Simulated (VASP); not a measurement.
# Si23O47 (a cell with a defect) in VASP: single point with PBEsol

Aim: the single point of Si23O47 (a cell with a defect) with PBEsol.

Everything below comes from runs of VASP 6.6.1. Logs are shortened: lines on timing, memory, paths and dates and some standing lists are left out, and cuts for length are marked.

## 1. The cell of the first run

The cell holds a defect, 70 atoms: a = 8.389 Å, b = 8.389 Å, c = 8.036 Å, α = 90.00°, β = 90.00°, γ = 90.00°.

## 2. Single point, PBEsol

The input, INCAR:

```
SYSTEM = Si23O47
PREC = Accurate
ENCUT = 520
EDIFF = 1E-6
ISMEAR = -1
SIGMA = 0.05
LREAL = Auto
LASPH = .True.
NELM = 80
ALGO = Normal
ISIF = 2
LWAVE = .False.
LCHARG = .False.
GGA = PS
ISYM = 0
NBANDS = 228
```

The input, KPOINTS:

```
Automatic mesh
0
Gamma
  1 1 1
  0.25 0.25 0.25
```

The input, POSCAR:

```
Si23O47
1.0
    8.3886930000      0.0000000000      0.0000000000
    0.0000000000      8.3886930000      0.0000000000
    0.0000000000      0.0000000000      8.0356430000
Si O
23 47
Direct
    0.9896810000      0.0097130000      0.0188220000
    0.9994540000      0.0002530000      0.3333020000
    0.9900630000      0.0100760000      0.6477900000
    0.9988630000      0.4999390000      0.9990100000
    0.9999270000      0.4997280000      0.3332570000
    0.9986340000      0.4987850000      0.6675230000
    0.5009360000      0.0010570000      0.9990950000
    0.4999580000      0.9997830000      0.3333670000
    0.4997270000      0.0008250000      0.6676100000
    0.4995240000      0.4994100000      0.0151050000
    0.5003470000      0.5002730000      0.6514630000
    0.2524780000      0.2508640000      0.1706520000
    0.2528400000      0.2513970000      0.4949630000
    0.2496750000      0.2494170000      0.8332410000
    0.2534400000      0.7459630000      0.1656310000
    0.2537580000      0.7463330000      0.5010220000
    0.2718440000      0.7279560000      0.8333260000
    0.7410270000      0.2579130000      0.1673370000
    0.7417460000      0.2586740000      0.4992390000
    0.7339690000      0.2657080000      0.8332840000
    0.7483290000      0.7469180000      0.1716300000
    0.7488630000      0.7472710000      0.4959400000
    0.7503890000      0.7500700000      0.8333640000
    0.1527550000      0.1471950000      0.0002270000
    0.1473630000      0.1478860000      0.3330920000
    0.1529170000      0.1474230000      0.6661180000
    0.1442870000      0.6640990000      0.9904890000
    0.1502570000      0.6548320000      0.3330770000
    0.1454690000      0.6618280000      0.6749830000
    0.6593690000      0.1472840000      0.9943850000
    0.6501410000      0.1535840000      0.3331270000
    0.6581760000      0.1482180000      0.6713490000
    0.6545980000      0.6551540000      0.0007950000
    0.6586400000      0.6590680000      0.3342950000
    0.6550170000      0.6551130000      0.6659590000
    0.3446250000      0.3447670000      0.0006360000
    0.3405330000      0.3412160000      0.3323170000
    0.3446470000      0.3451280000      0.6658110000
    0.3379180000      0.8543570000      0.9916750000
    0.3448730000      0.8495080000      0.3335520000
    0.3356200000      0.8555400000      0.6761310000
    0.8514660000      0.3414470000      0.9952290000
    0.8460930000      0.3495540000      0.3334640000
    0.8523740000      0.3402890000      0.6721940000
    0.8523080000      0.8468530000      0.0004990000
    0.8517890000      0.8524030000      0.3335180000
    0.8525410000      0.8470150000      0.6663640000
    0.0953850000      0.4029000000      0.1645290000
    0.0958180000      0.4023910000      0.5015950000
    0.0988540000      0.4037530000      0.8335130000
    0.0955790000      0.9043220000      0.1653040000
    0.0954330000      0.9041770000      0.5012870000
    0.6032830000      0.3983720000      0.1543860000
    0.6014210000      0.3965860000      0.5122190000
    0.5933890000      0.4063070000      0.8332910000
    0.5972440000      0.9038410000      0.1650690000
    0.5967330000      0.9042790000      0.5020760000
    0.5959840000      0.9008380000      0.8330760000
    0.4029270000      0.0947950000      0.1653290000
    0.4025680000      0.0953680000      0.5010680000
    0.4054390000      0.1005240000      0.8334830000
    0.3939420000      0.6068400000      0.1499570000
    0.3927600000      0.6057400000      0.5165930000
    0.4095960000      0.5902860000      0.8332790000
    0.8971450000      0.1026370000      0.1725400000
    0.8970790000      0.1026010000      0.4940880000
    0.9305810000      0.0691300000      0.8332930000
    0.9043800000      0.5971410000      0.1655110000
    0.9049960000      0.5968490000      0.5013020000
    0.8992120000      0.5942760000      0.8331590000
```

Potentials or basis: VASP PAW PBE potentials, release 64 (Si, O).

Started as:

```console
$ cat potpaw_PBE.64/Si/POTCAR potpaw_PBE.64/O/POTCAR > POTCAR
$ mpirun -np 1 vasp_std > vasp.out
```

OUTCAR:

```text
SYSTEM = Si23O47
   PREC = Accurate
   ENCUT = 520
   EDIFF = 1E-6
   ISMEAR = -1
   LREAL = Auto
   LASPH = .True.
   NELM = 80
   ISIF = 2
   GGA = PS
   ISYM = 0

 ion  position               nearest neighbor table
   1  0.990  0.010  0.019-  67 1.65  65 1.65  51 1.72  45 1.79  24 1.80   2 2.53   3 2.98
   2  0.999  0.000  0.333-  46 1.75  25 1.75  52 1.77  51 1.77  65 1.77  66 1.77   1 2.53   3 2.53

   3  0.990  0.010  0.648-  67 1.65  66 1.65  52 1.72  26 1.79  47 1.80   2 2.53   1 2.98
   4  0.999  0.500  0.999-  68 1.76  48 1.76  70 1.76  50 1.77  42 1.82  27 1.84   6 2.66   5 2.69

   5  1.000  0.500  0.333-  69 1.77  68 1.77  48 1.77  49 1.77  43 1.80  28 1.81   4 2.69   6 2.69

   6  0.999  0.499  0.668-  69 1.75  49 1.76  70 1.76  50 1.77  44 1.81  29 1.84   4 2.66   5 2.69
[... 68 lines left out ...]
  57  0.597  0.904  0.502-   9 1.76   8 1.77  22 1.83
  58  0.596  0.901  0.833-   7 1.77   9 1.77  23 1.81
  59  0.403  0.095  0.165-   7 1.75   8 1.77  12 1.82
  60  0.403  0.095  0.501-   9 1.76   8 1.77  13 1.81
  61  0.405  0.101  0.833-   9 1.76   7 1.76  14 1.81
  62  0.394  0.607  0.150-  15 1.66  10 1.66
  63  0.393  0.606  0.517-  16 1.66  11 1.66
  64  0.410  0.590  0.833-  17 1.63  11 1.81  10 1.81
  65  0.897  0.103  0.173-   1 1.65   2 1.77  18 1.85
  66  0.897  0.103  0.494-   3 1.65   2 1.77  19 1.85
  67  0.931  0.069  0.833-   3 1.65   1 1.65  20 2.33
  68  0.904  0.597  0.166-   4 1.76   5 1.77  21 1.82
  69  0.905  0.597  0.501-   6 1.75   5 1.77  22 1.82
  70  0.899  0.594  0.833-   4 1.76   6 1.76  23 1.81

IMPORTANT INFORMATION: All symmetrisations will be switched off!
NOSYMM: (Re-)initialisation of all symmetry stuff for point group C_1.

----------------------------------------------------------------------------------------

                                     Primitive cell

  volume of cell :     565.4696

  direct lattice vectors                    reciprocal lattice vectors
     8.388693000  0.000000000  0.000000000     0.119208082  0.000000000  0.000000000
     0.000000000  8.388693000  0.000000000     0.000000000  0.119208082  0.000000000
     0.000000000  0.000000000  8.035643000     0.000000000  0.000000000  0.124445548

  length of vectors
     8.388693000  8.388693000  8.035643000     0.119208082  0.119208082  0.124445548

  position of ions in fractional coordinates (direct lattice)
     0.989681000  0.009713000  0.018822000
     0.999454000  0.000253000  0.333302000
     0.990063000  0.010076000  0.647790000
     0.998863000  0.499939000  0.999010000
     0.999927000  0.499728000  0.333257000
     0.998634000  0.498785000  0.667523000
[... 62 lines left out ...]
     0.904996000  0.596849000  0.501302000
     0.899212000  0.594276000  0.833159000

  ion indices of the primitive-cell ions
   primitive index   ion index
                 1           1
                 2           2
                 3           3
                 4           4
                 5           5
                 6           6
[... 62 lines left out ...]
                69          69
                70          70

----------------------------------------------------------------------------------------

 KPOINTS: Automatic mesh

Automatic generation of k-mesh.
 Grid dimensions read from file:
 generate k-points for:    1    1    1

 Generating k-lattice:

  Cartesian coordinates                     Fractional coordinates (reciprocal lattice)
     0.119208082  0.000000000  0.000000000     1.000000000  0.000000000  0.000000000
     0.000000000  0.119208082  0.000000000     0.000000000  1.000000000  0.000000000
     0.000000000  0.000000000  0.124445548     0.000000000  0.000000000  1.000000000

  Length of vectors
     0.119208082  0.119208082  0.124445548

  Shift w.r.t. Gamma in fractional coordinates (k-lattice)
     0.250000000  0.250000000  0.250000000

 Subroutine IBZKPT returns following result:
 ===========================================

 Found      4 irreducible k-points:

 Following reciprocal coordinates:
            Coordinates               Weight
  0.250000  0.250000  0.250000      2.000000
 -0.250000  0.250000  0.250000      2.000000
 -0.250000 -0.250000  0.250000      2.000000
  0.250000 -0.250000  0.250000      2.000000
   k-points           NKPTS =      4   k-points in BZ     NKDIM =      4   number of bands    NBANDS=    228
   number of dos      NEDOS =    301   number of ions     NIONS =     70
   total plane-waves  NPLWV = 245760
   dimension x,y,z NGX =    64 NGY =   64 NGZ =   60
   dimension x,y,z NGXF=   128 NGYF=  128 NGZF=  120
   ions per type =              23  47
   NGX,Y,Z   is equivalent  to a cutoff of  12.68, 12.68, 12.41 a.u.
   NGXF,Y,Z  is equivalent  to a cutoff of  25.37, 25.37, 24.83 a.u.
 SYSTEM =  Si23O47
   PREC   = accura    normal or accurate (medium, high low for compatibility)
   ISTART =      0    job   : 0-new  1-cont  2-samecut
   ICHARG =      2    charge: 1-file 2-atom 10-const
   ISPIN  =      1    spin polarized calculation?
   LNONCOLLINEAR =      F non collinear calculations
   LSORBIT =      F    spin-orbit coupling
   LASPH  =      T    aspherical Exc in radial PAW
   ENCUT  =  520.0 eV  38.22 Ry    6.18 a.u.  15.60 15.60 14.94*2*pi/ulx,y,z
   NELM   =     80;   NELMIN=  2; NELMDL= -5     # of ELM steps
   EDIFF  = 0.1E-05   stopping-criterion for ELM
   LREAL  =      T    real-space projection
   EDIFFG = 0.1E-04   stopping-criterion for IOM
   NSW    =      0    number of steps for IOM
   IBRION =     -1    ionic relax: 0-MD 1-quasi-New 2-CG
   NFREE  =      0    steps in history (QN), initial steepest desc. (CG)
   ISIF   =      2    stress and relaxation
   ISYM   =      0    0-nonsym 1-usesym 2-fastsym
   POTIM  = 0.5000    time-step for ionic-motion
   TEBEG  =    0.0;   TEEND  =   0.0 temperature during run
   PSTRESS=    0.0 pullay stress
   NELECT =     374.0000    total number of electrons
   NUPDOWN=      -1.0000    fix difference up-down
   EMIN   =  10.00;   EMAX   =-10.00  energy-range for DOS
   EFERMI =   0.00;   METHOD = LEGACY
   ISMEAR =    -1;   SIGMA  =   0.05  broadening in eV -4-tet -1-fermi 0-gaus
   EFERMI_NEDOS =   21; number of points for ismear=-14 and -15
   IALGO  =     38    algorithm
   IMIX   =      4    mixing-type and parameters
     AMIX     =   0.40;   BMIX     =  1.00
     AMIX_MAG =   1.60;   BMIX_MAG =  1.00
  volume/ion in A,a.u.               =       8.08        54.51
  Fermi-wavevector in a.u.,A,eV,Ry     =   1.426359  2.695428 27.681067  2.034501
  Thomas-Fermi vector in A             =   2.546645
   LORBIT       =      0    0 simple, 1 ext, 2 COOP (PROOUT), +10 PAW based schemes
   GGA     = PS    functional components
   LHFCALC =     F    Hartree Fock is set to
   AEXX    =    0.0000 exact exchange contribution
   IVDW    =     0    specifies the selected vdW correction
   LEPSILON=     F    determine dielectric tensor
   LRPA    =     F    only Hartree local field effects (RPA)
 non-spin polarized calculation
  energy-cutoff  :      520.00
  volume of cell :      565.47
 maximum number of plane-waves:     15222
 NGX is ok and might be reduce to    64

 number of electron     373.9999909 magnetization

 Free energy of the ion-electron system (eV)
  ---------------------------------------------------
  ext. energy  EPLUGINS =         0.00000000
  ---------------------------------------------------
  free energy    TOTEN  =      -560.28883314 eV

  energy without entropy =     -560.19897517  energy(sigma->0) =     -560.24390416

 E-fermi :   7.2316     XC(G=0): -12.2661

 val. band max:        7.1273803336   @ k =  -0.2500  -0.2500   0.2500
 cond. band min:       7.3107617481   @ k =  -0.2500  -0.2500   0.2500
 fundamental gap:      0.1833814145
 Fermi energy:         7.2316485577

 k-point     1 :       0.2500    0.2500    0.2500
  band No.  band energies     occupation
      1     -14.7651      2.00000
      2     -14.2464      2.00000
      3     -14.1844      2.00000
      4     -13.9481      2.00000
      5     -13.6550      2.00000
      6     -13.5493      2.00000
[... 191 lines left out ...]
    198      15.0361      0.00000
    199      15.1670      0.00000

 k-point     2 :      -0.2500    0.2500    0.2500
  band No.  band energies     occupation
      1     -14.7688      2.00000
      2     -14.2419      2.00000
      3     -14.1599      2.00000
      4     -13.9697      2.00000
      5     -13.6699      2.00000
      6     -13.5021      2.00000
[... 191 lines left out ...]
    198      15.0228      0.00000
    199      15.1667      0.00000

 k-point     3 :      -0.2500   -0.2500    0.2500
  band No.  band energies     occupation
      1     -14.7651      2.00000
      2     -14.2458      2.00000
      3     -14.1867      2.00000
      4     -13.9431      2.00000
      5     -13.6601      2.00000
      6     -13.5510      2.00000
[... 191 lines left out ...]
    198      15.0389      0.00000
    199      15.1699      0.00000

 k-point     4 :       0.2500   -0.2500    0.2500
  band No.  band energies     occupation
      1     -14.7688      2.00000
      2     -14.2423      2.00000
      3     -14.1599      2.00000
      4     -13.9691      2.00000
      5     -13.6700      2.00000
      6     -13.5021      2.00000
[... 191 lines left out ...]
    198      15.0230      0.00000
    199      15.1667      0.00000
 [bands above 199 left out]

------------------------ aborting loop because EDIFF is reached ----------------------------------------

  FORCE on cell =-STRESS in cart. coord.  units (eV):
  Direction    XX          YY          ZZ          XY          YZ          ZX
  --------------------------------------------------------------------------------------
  -------------------------------------------------------------------------------------
  Total       14.1851683     14.1384948     12.7028546     -9.3364823      0.2059290      0.1839103
  in kB       40.1916505     40.0594075     35.9917258    -26.4535905      0.5834705      0.5210835
  external PRESSURE =      38.7475946 kB  Pullay stress =       0.0000000 kB

 VOLUME and BASIS-vectors are now :
 -----------------------------------------------------------------------------
  energy-cutoff  :      520.00
  volume of cell :      565.47
      direct lattice vectors                 reciprocal lattice vectors
     8.388693000  0.000000000  0.000000000     0.119208082  0.000000000  0.000000000
     0.000000000  8.388693000  0.000000000     0.000000000  0.119208082  0.000000000
     0.000000000  0.000000000  8.035643000     0.000000000  0.000000000  0.124445548

 POSITION                                       TOTAL-FORCE (eV/Angst)
 -----------------------------------------------------------------------------------
      8.30213      0.08148      0.15125         0.017917     -0.023436     -0.044319
      8.38411      0.00212      2.67830        -0.017197      0.022895      0.001324
      8.30533      0.08452      5.20541         0.020959     -0.015084      0.037920
      8.37916      4.19383      8.02769        -0.085030     -0.055463     -0.005186
      8.38808      4.19206      2.67793         0.000381      0.002843     -0.007273
      8.37723      4.18415      5.36398         0.064078      0.053887      0.010595
[... 62 lines left out ...]
      7.59173      5.00678      4.02828        -0.078990      0.001616      0.010519
      7.54321      4.98520      6.69497        -0.014560      0.016957     -0.010970
 -----------------------------------------------------------------------------------
    total drift:                               -0.001011      0.006789     -0.004122

  FREE ENERGIE OF THE ION-ELECTRON SYSTEM (eV)
  ---------------------------------------------------
  free  energy   TOTEN  =      -560.2888331398 eV

  energy  without entropy=     -560.1989751721  energy(sigma->0) =     -560.24390416
```

It took 21 min on 1 thread of Intel Xeon Platinum 8259CL at 2.50GHz (Skylake/Cascade Lake), shared host; peak memory 0.71 GiB.

What came out:

```yaml
Free_energy: -560.2888 eV
Pressure: 3.9 GPa
Largest_force: 0.202 eV/Å
Band_gap_on_the_k_mesh: 0.18 eV
```

Forces on the atoms (eV/Å):
```
Si   0.018 -0.023 -0.044
Si  -0.017  0.023  0.001
Si   0.021 -0.015  0.038
Si  -0.085 -0.055 -0.005
Si   0.000  0.003 -0.007
Si   0.064  0.054  0.011
Si  -0.056 -0.060 -0.013
Si  -0.001  0.004  0.006
Si   0.060  0.092  0.007
Si   0.081  0.059 -0.094
Si  -0.066 -0.078  0.097
Si  -0.060 -0.068 -0.083
Si  -0.030 -0.040  0.165
Si   0.010 -0.009 -0.065
Si  -0.050  0.166  0.070
Si  -0.174  0.046 -0.075
Si  -0.065  0.059  0.000
Si   0.194 -0.032  0.046
Si   0.035 -0.191 -0.044
Si   0.056 -0.058  0.000
Si   0.040  0.024 -0.160
Si   0.068  0.058  0.086
Si  -0.002 -0.006  0.062
O   -0.003 -0.013  0.013
O    0.024  0.022 -0.004
O   -0.029 -0.026 -0.001
O    0.018 -0.078  0.074
O   -0.020 -0.009  0.005
O   -0.037  0.059  0.041
O   -0.046  0.035  0.079
O   -0.014 -0.015  0.010
O    0.055 -0.022  0.051
O    0.002 -0.006  0.002
O   -0.084 -0.081 -0.052
O   -0.052 -0.038 -0.017
O    0.038  0.051  0.017
O    0.092  0.077  0.049
O    0.000  0.002 -0.003
O   -0.061  0.027 -0.041
O    0.009  0.013 -0.008
O    0.077 -0.026 -0.074
O    0.030 -0.050 -0.054
O    0.022  0.017 -0.008
O   -0.031  0.056 -0.073
O    0.026  0.026  0.002
O   -0.016 -0.026  0.002
O    0.014 -0.002 -0.012
O    0.089 -0.009 -0.009
O    0.022  0.007  0.000
O    0.018 -0.008  0.006
O    0.053 -0.062  0.000
O    0.058 -0.057  0.003
O   -0.114 -0.048 -0.015
O    0.046  0.097  0.007
O   -0.062  0.062  0.001
O    0.001 -0.020 -0.003
O    0.015 -0.089  0.007
O    0.004 -0.015 -0.004
O   -0.007  0.077 -0.012
O    0.004  0.009 -0.004
O   -0.017  0.014  0.006
O   -0.044 -0.083 -0.014
O    0.103  0.046  0.023
O    0.047 -0.053  0.002
O   -0.068  0.061  0.037
O   -0.057  0.062 -0.041
O   -0.042  0.044  0.005
O   -0.011  0.000  0.007
O   -0.079  0.002  0.011
O   -0.015  0.017 -0.011
```

Caveat: the PAW data sets were made with another functional, which shifts forces and pressure a little.
